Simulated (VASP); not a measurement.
# NaF (P6_3/mmc) in VASP: notebook

Runs on NaF. Level: PBE. Tasks: single point.

Everything below comes from runs of VASP 6.6.1. Logs are shortened: lines on timing, memory, paths and dates and some standing lists are left out, and cuts for length are marked.

## (1) The cell of the first run

The structure is hexagonal, space group P6_3/mmc (No. 194). The conventional cell has a = 3.942 Å, b = 3.942 Å, c = 4.656 Å, α = 90.00°, β = 90.00°, γ = 120.00°. Within 3.0 Å of Na (site symmetry -6m2) lie 5 F at 2.28 to 2.33 Å. Within 3.0 Å of F (site symmetry -6m2) lie 5 Na at 2.28 to 2.33 Å.

## (2) Single point, PBE

Contents of INCAR:

```
SYSTEM = NaF
PREC = Accurate
ENCUT = 520
EDIFF = 1E-6
ISMEAR = 0
SIGMA = 0.01
LREAL = .FALSE.
LASPH = .TRUE.
NELM = 100
ALGO = Normal
ISIF = 2
LWAVE = .FALSE.
LCHARG = .FALSE.
GGA = PE
NBANDS = 22
```

Contents of KPOINTS:

```
Automatic mesh
0
G
  6 6 4
  0 0 0
```

Contents of POSCAR:

```
NaF
1.0
    3.9420098973      0.0000000000      0.0000000000
   -1.9710049487      3.4138807131      0.0000000000
    0.0000000000      0.0000000000      4.6556071970
Na F
2 2
Direct
    0.3333333333      0.6666666667     -0.0624981074
    0.6666666667      0.3333333333      0.4375018926
    0.3333333333      0.6666666667      0.4374981074
    0.6666666667      0.3333333333      0.9374981074
```

Potentials or basis: VASP PAW PBE potentials, release 64 (Na_pv, F).

On the command line:

```sh
$ cat potpaw_PBE.64/Na_pv/POTCAR potpaw_PBE.64/F/POTCAR > POTCAR
$ mpirun -np 1 vasp_std > vasp.out
```

OUTCAR:

```text
SYSTEM = NaF
   PREC = Accurate
   ENCUT = 520
   EDIFF = 1E-6
   ISMEAR = 0
   LREAL = .FALSE.
   LASPH = .TRUE.
   NELM = 100
   ISIF = 2
   GGA = PE

 ion  position               nearest neighbor table
   1  0.333  0.667  0.938-   4 2.28   4 2.28   4 2.28   3 2.33   3 2.33
   2  0.667  0.333  0.438-   3 2.28   3 2.28   3 2.28   4 2.33   4 2.33
   3  0.333  0.667  0.437-   2 2.28   2 2.28   2 2.28   1 2.33   1 2.33
   4  0.667  0.333  0.937-   1 2.28   1 2.28   1 2.28   2 2.33   2 2.33

  LATTYP: Found a hexagonal cell.
 ALAT       =     3.9420098973
 C/A-ratio  =     1.1810237210

  Lattice vectors:

 A1 = (   3.9420098973,   0.0000000000,   0.0000000000)
 A2 = (  -1.9710049487,   3.4138807131,   0.0000000000)
 A3 = (   0.0000000000,   0.0000000000,   4.6556071970)

Analysis of symmetry for initial positions (statically):
=====================================================================
 Subroutine PRICEL returns:
 Original cell was already a primitive cell.

 Routine SETGRP: Setting up the symmetry group for a
 hexagonal supercell.

 Subroutine GETGRP returns: Found 24 space group operations
 (whereof  6 operations were pure point group operations)
 out of a pool of 24 trial point group operations.

The static configuration has the point symmetry C_3v.
 The point group associated with its full space group is D_6h.

Analysis of symmetry for dynamics (positions and initial velocities):
=====================================================================
 Subroutine PRICEL returns:
 Original cell was already a primitive cell.

 Routine SETGRP: Setting up the symmetry group for a
 hexagonal supercell.

 Subroutine GETGRP returns: Found 24 space group operations
 (whereof  6 operations were pure point group operations)
 out of a pool of 24 trial point group operations.

The dynamic configuration has the point symmetry C_3v.
 The point group associated with its full space group is D_6h.

 Subroutine INISYM returns: Found 24 space group operations
 (whereof  6 operations are pure point group operations),
 and found     1 'primitive' translations

----------------------------------------------------------------------------------------

                                     Primitive cell

  volume of cell :      62.6531

  direct lattice vectors                    reciprocal lattice vectors
     3.942009897  0.000000000  0.000000000     0.253677699  0.146460888  0.000000000
    -1.971004949  3.413880713  0.000000000     0.000000000  0.292921776  0.000000000
     0.000000000  0.000000000  4.655607197     0.000000000  0.000000000  0.214794753

  length of vectors
     3.942009897  3.942009897  4.655607197     0.292921776  0.292921776  0.214794753

  position of ions in fractional coordinates (direct lattice)
     0.333333333  0.666666667  0.937501893
     0.666666667  0.333333333  0.437501893
     0.333333333  0.666666667  0.437498107
     0.666666667  0.333333333  0.937498107

  ion indices of the primitive-cell ions
   primitive index   ion index
                 1           1
                 2           2
                 3           3
                 4           4

----------------------------------------------------------------------------------------

 KPOINTS: Automatic mesh

Automatic generation of k-mesh.
 Grid dimensions read from file:
 generate k-points for:    6    6    4

 Generating k-lattice:

  Cartesian coordinates                     Fractional coordinates (reciprocal lattice)
     0.042279616  0.024410148  0.000000000     0.166666667  0.000000000  0.000000000
     0.000000000  0.048820296  0.000000000     0.000000000  0.166666667  0.000000000
     0.000000000  0.000000000  0.053698688     0.000000000  0.000000000  0.250000000

  Length of vectors
     0.048820296  0.048820296  0.053698688

  Shift w.r.t. Gamma in fractional coordinates (k-lattice)
     0.000000000  0.000000000  0.000000000

 Subroutine IBZKPT returns following result:
 ===========================================

 Found     21 irreducible k-points:

 Following reciprocal coordinates:
            Coordinates               Weight
  0.000000  0.000000  0.000000      1.000000
  0.166667  0.000000  0.000000      6.000000
  0.333333  0.000000  0.000000      6.000000
  0.500000  0.000000  0.000000      3.000000
  0.166667  0.166667  0.000000      6.000000
  0.333333  0.166667  0.000000     12.000000
[... 13 lines left out ...]
  0.333333  0.166667  0.500000     12.000000
  0.333333  0.333333  0.500000      2.000000
   k-points           NKPTS =     21   k-points in BZ     NKDIM =     21   number of bands    NBANDS=     22
   number of dos      NEDOS =    301   number of ions     NIONS =      4
   total plane-waves  NPLWV =  32400
   dimension x,y,z NGX =    30 NGY =   30 NGZ =   36
   dimension x,y,z NGXF=    60 NGYF=   60 NGZF=   72
   ions per type =               2   2
   NGX,Y,Z   is equivalent  to a cutoff of  12.65, 12.65, 12.86 a.u.
   NGXF,Y,Z  is equivalent  to a cutoff of  25.30, 25.30, 25.71 a.u.
 SYSTEM =  NaF
   PREC   = accura    normal or accurate (medium, high low for compatibility)
   ISTART =      0    job   : 0-new  1-cont  2-samecut
   ICHARG =      2    charge: 1-file 2-atom 10-const
   ISPIN  =      1    spin polarized calculation?
   LNONCOLLINEAR =      F non collinear calculations
   LSORBIT =      F    spin-orbit coupling
   LASPH  =      T    aspherical Exc in radial PAW
   ENCUT  =  520.0 eV  38.22 Ry    6.18 a.u.   7.33  7.33  8.66*2*pi/ulx,y,z
   NELM   =    100;   NELMIN=  2; NELMDL= -5     # of ELM steps
   EDIFF  = 0.1E-05   stopping-criterion for ELM
   LREAL  =      F    real-space projection
   EDIFFG = 0.1E-04   stopping-criterion for IOM
   NSW    =      0    number of steps for IOM
   IBRION =     -1    ionic relax: 0-MD 1-quasi-New 2-CG
   NFREE  =      0    steps in history (QN), initial steepest desc. (CG)
   ISIF   =      2    stress and relaxation
   ISYM   =      2    0-nonsym 1-usesym 2-fastsym
   POTIM  = 0.5000    time-step for ionic-motion
   TEBEG  =    0.0;   TEEND  =   0.0 temperature during run
   PSTRESS=    0.0 pullay stress
   NELECT =      28.0000    total number of electrons
   NUPDOWN=      -1.0000    fix difference up-down
   EMIN   =  10.00;   EMAX   =-10.00  energy-range for DOS
   EFERMI =   0.00;   METHOD = LEGACY
   ISMEAR =     0;   SIGMA  =   0.01  broadening in eV -4-tet -1-fermi 0-gaus
   EFERMI_NEDOS =   21; number of points for ismear=-14 and -15
   IALGO  =     38    algorithm
   IMIX   =      4    mixing-type and parameters
     AMIX     =   0.40;   BMIX     =  1.00
     AMIX_MAG =   1.60;   BMIX_MAG =  1.00
  volume/ion in A,a.u.               =      15.66       105.70
  Fermi-wavevector in a.u.,A,eV,Ry     =   1.251642  2.365260 21.314984  1.566607
  Thomas-Fermi vector in A             =   2.385580
   LORBIT       =      0    0 simple, 1 ext, 2 COOP (PROOUT), +10 PAW based schemes
   GGA     = PE    functional components
   LHFCALC =     F    Hartree Fock is set to
   AEXX    =    0.0000 exact exchange contribution
   IVDW    =     0    specifies the selected vdW correction
   LEPSILON=     F    determine dielectric tensor
   LRPA    =     F    only Hartree local field effects (RPA)
 non-spin polarized calculation
 Gauss-broadening in eV      SIGMA  =   0.01
  energy-cutoff  :      520.00
  volume of cell :       62.65
 maximum number of plane-waves:      1709
 NGX is ok and might be reduce to    30

 number of electron      28.0000009 magnetization

 Free energy of the ion-electron system (eV)
  ---------------------------------------------------
  ext. energy  EPLUGINS =         0.00000000
  ---------------------------------------------------
  free energy    TOTEN  =       -16.99587693 eV

  energy without entropy =      -16.99587693  energy(sigma->0) =      -16.99587693

 E-fermi :  -2.9651     XC(G=0):  -7.8990

 val. band max:       -3.0060724596   @ k =   0.0000   0.0000   0.0000
 cond. band min:       2.4775029282   @ k =   0.0000   0.0000   0.0000
 fundamental gap:      5.4835753878
 Fermi energy:        -2.9651469419

 k-point     1 :       0.0000    0.0000    0.0000
  band No.  band energies     occupation
      1     -22.2569      2.00000
      2     -22.2219      2.00000
      3     -22.2219      2.00000
      4     -22.1812      2.00000
      5     -22.1812      2.00000
      6     -22.1446      2.00000
[... 14 lines left out ...]
     21      14.5380      0.00000
     22      14.8765      0.00000

 k-point     2 :       0.1667    0.0000    0.0000
  band No.  band energies     occupation
      1     -22.3761      2.00000
      2     -22.3531      2.00000
      3     -22.2496      2.00000
      4     -22.2259      2.00000
      5     -22.1807      2.00000
      6     -22.1506      2.00000
[... 14 lines left out ...]
     21      14.0366      0.00000
     22      14.3083      0.00000

 k-point     3 :       0.3333    0.0000    0.0000
  band No.  band energies     occupation
      1     -22.5454      2.00000
      2     -22.5225      2.00000
      3     -22.2334      2.00000
      4     -22.2311      2.00000
      5     -22.1801      2.00000
      6     -22.1665      2.00000
[... 14 lines left out ...]
     21      12.6433      0.00000
     22      13.3559      0.00000
[... 401 lines left out ...]
 k-point    20 :       0.3333    0.1667    0.5000
  band No.  band energies     occupation
      1     -22.7634      2.00000
      2     -22.7634      2.00000
      3     -22.2124      2.00000
      4     -22.2124      2.00000
      5     -22.1576      2.00000
      6     -22.1576      2.00000
[... 14 lines left out ...]
     21      15.2661      0.00000
     22      15.2661      0.00000

 k-point    21 :       0.3333    0.3333    0.5000
  band No.  band energies     occupation
      1     -22.7843      2.00000
      2     -22.7843      2.00000
      3     -22.2173      2.00000
      4     -22.2173      2.00000
      5     -22.1540      2.00000
      6     -22.1540      2.00000
[... 14 lines left out ...]
     21      16.4939      0.00000
     22      16.4939      0.00000

------------------------ aborting loop because EDIFF is reached ----------------------------------------

  FORCE on cell =-STRESS in cart. coord.  units (eV):
  Direction    XX          YY          ZZ          XY          YZ          ZX
  --------------------------------------------------------------------------------------
  -------------------------------------------------------------------------------------
  Total       -0.0177075     -0.0177075     -0.0275547      0.0000000     -0.0000000      0.0000000
  in kB       -0.4528193     -0.4528193     -0.7046353      0.0000000     -0.0000000      0.0000000
  external PRESSURE =      -0.5367580 kB  Pullay stress =       0.0000000 kB

 VOLUME and BASIS-vectors are now :
 -----------------------------------------------------------------------------
  energy-cutoff  :      520.00
  volume of cell :       62.65
      direct lattice vectors                 reciprocal lattice vectors
     3.942009897  0.000000000  0.000000000     0.253677699  0.146460888  0.000000000
    -1.971004949  3.413880713  0.000000000     0.000000000  0.292921776  0.000000000
     0.000000000  0.000000000  4.655607197     0.000000000  0.000000000  0.214794753

 POSITION                                       TOTAL-FORCE (eV/Angst)
 -----------------------------------------------------------------------------------
     -0.00000      2.27592      4.36464        -0.000000      0.000000      0.000000
      1.97100      1.13796      2.03684         0.000000     -0.000000      0.000000
     -0.00000      2.27592      2.03682        -0.000000      0.000000     -0.000000
      1.97100      1.13796      4.36462         0.000000     -0.000000      0.000000
 -----------------------------------------------------------------------------------
    total drift:                               -0.000000      0.000000      0.064283

  FREE ENERGIE OF THE ION-ELECTRON SYSTEM (eV)
  ---------------------------------------------------
  free  energy   TOTEN  =       -16.9958769335 eV

  energy  without entropy=      -16.9958769335  energy(sigma->0) =      -16.99587693
```

It took 13 s on 1 thread of Intel Xeon 6975P-C (Granite Rapids), shared host; peak memory 0.17 GiB.

What came out:

| Quantity | Value |
| --- | --- |
| Free energy | -16.9959 eV |
| Pressure | -0.1 GPa |
| Band gap on the k mesh | 5.48 eV |

Caveat: the structure was generated, so it needn't be the stable form of NaF.

[end of part 1 of 2]
